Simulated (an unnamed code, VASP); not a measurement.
# RuWO4: VASP beside the unnamed code

File INCAR:

```
PREC = Accurate ; ENCUT = 600
EDIFF = 1E-6 ; ISMEAR = 0
SIGMA = 0.1 ; LREAL = Auto
LASPH = T ; NELM = 60
ALGO = Fast ; ISIF = 3
LWAVE = F ; LCHARG = F
GGA = PE ; IBRION = 2
NSW = 45 ; EDIFFG = -0.04
ISYM = 0
```

File KPOINTS:

```
Automatic mesh
0
Gamma
  4 4 3
```

The input POSCAR:

```
RuWO4
1.0
    0.0336368079     -4.8427076947      2.8392359442
   -4.8421863414      0.0337056117      2.8393417962
   -4.8079294521     -4.8085884129     -2.8384936767
O Ru W
12 3 3
Direct
    0.2399555103      0.2400451266      0.4761350024
    0.5696948518      0.5697607046      0.1459863053
    0.9065166683      0.9065535832      0.8061410872
    0.0968990884      0.0965722001      0.1862945027
    0.4265329130      0.4261909984      0.8558413589
    0.7599449967      0.7596241938      0.5261375907
    0.6389844307      0.0275509964      0.1660897806
    0.9543187083      0.3745007845      0.8350680166
    0.2919961029      0.7120341572      0.4971752759
    0.0276649776      0.6388033671      0.1661183869
    0.3745353320      0.9540591026      0.8349661325
    0.7119964685      0.2918487309      0.4971273104
    0.3333691108      0.3332104089      0.1660443192
    0.6659551130      0.6658147328      0.8358232011
    0.0004035517      0.0003724030      0.4964087433
    0.3330716077      0.3328971309      0.6662294436
    0.6570050941      0.6568651542      0.3438353156
    0.0097194318      0.0095647373      0.9882293001
```

Input for the unnamed code:

```yaml
crystal:
  lattice:
    - [0.0336368079, -4.8427076947, 2.8392359442]
    - [-4.8421863414, 0.0337056117, 2.8393417962]
    - [-4.8079294521, -4.8085884129, -2.8384936767]
  atoms:
    - { symbol: O, position: [0.2399555103, 0.2400451266, 0.4761350024] }
    - { symbol: O, position: [0.5696948518, 0.5697607046, 0.1459863053] }
    - { symbol: O, position: [0.9065166683, 0.9065535832, 0.8061410872] }
    - { symbol: O, position: [0.0968990884, 0.0965722001, 0.1862945027] }
    - { symbol: O, position: [0.426532913, 0.4261909984, 0.8558413589] }
    - { symbol: O, position: [0.7599449967, 0.7596241938, 0.5261375907] }
    - { symbol: O, position: [0.6389844307, 0.0275509964, 0.1660897806] }
    - { symbol: O, position: [0.9543187083, 0.3745007845, 0.8350680166] }
    - { symbol: O, position: [0.2919961029, 0.7120341572, 0.4971752759] }
    - { symbol: O, position: [0.0276649776, 0.6388033671, 0.1661183869] }
    - { symbol: O, position: [0.374535332, 0.9540591026, 0.8349661325] }
    - { symbol: O, position: [0.7119964685, 0.2918487309, 0.4971273104] }
    - { symbol: Ru, position: [0.3333691108, 0.3332104089, 0.1660443192] }
    - { symbol: Ru, position: [0.665955113, 0.6658147328, 0.8358232011] }
    - { symbol: Ru, position: [0.0004035517, 0.000372403, 0.4964087433] }
    - { symbol: W, position: [0.3330716077, 0.3328971309, 0.6662294436] }
    - { symbol: W, position: [0.6570050941, 0.6568651542, 0.3438353156] }
    - { symbol: W, position: [0.0097194318, 0.0095647373, 0.9882293001] }
  symmetry: { detect: false }
basis:
  ecutwfc: 420
kpoints:
  mp_grid: { grid: [4, 4, 3] }
hamiltonian:
  xc: pbe
scf:
  occupations: { method: gaussian, width: 0.1 }
  lower_state_search: "off"
output:
  forces: true
  stress: true
  eigenvalues: true
relax:
  adjacent_minimum: "off"
  f_tol: 0.04
  max_steps: 25
  cell: { stress_tol: 0.3 }
```

Alike in both runs: task relaxation of cell and atoms; functional PBE; k mesh 4 × 4 × 3; occupations gaussian, width 0.1 eV; no spin polarisation.

|  | VASP | unnamed code |
| --- | --- | --- |
| version | VASP 6.6.1 | unnamed code |
| potentials or method | VASP PAW PBE potentials, release 64 (O, Ru_pv, W_sv) | scalar-relativistic, plane waves, PAW |
| plane-wave cutoff (eV) | 600 | 420 |
| valence electrons in the cell | 156 | 162 |

The unnamed code gave:

| Property | Result |
| --- | --- |
| gap on the k mesh at the Fermi level, each at its own relaxed structure (eV) | none |
| relaxed volume (Å³/atom) | 11.10 |
| relaxed length of the cell vector where the two differ most in proportion (Å) | 7.364 |

Q: Which values does VASP return?

A: gap on the k mesh at the Fermi level, each at its own relaxed structure (eV): none; relaxed volume (Å³/atom): 11.13; relaxed length of the cell vector where the two differ most in proportion (Å): 7.371.

A gap of «none» marks a metal or a gap that the smearing closes. VASP's potentials hold 156 valence electrons a cell and the unnamed code's 162, so a difference there can come from the potentials and not from the codes.

Neither program's run includes spin-orbit coupling.

Run times:

- unnamed code: 59 s of wall time on 4 threads of an Intel Xeon Platinum 8259CL (Skylake/Cascade Lake), started by `dft run input.yaml --threads 4 --pin off --max-ram 9216MiB --backend cpu --events-out ev --progress --plain --runs-dir out`.

Each run was timed once on a host shared with other jobs, which can slow it. The unnamed code's time covers its whole relaxation, of 5 steps. The unnamed code was a development build. These times show the scale of the cost.
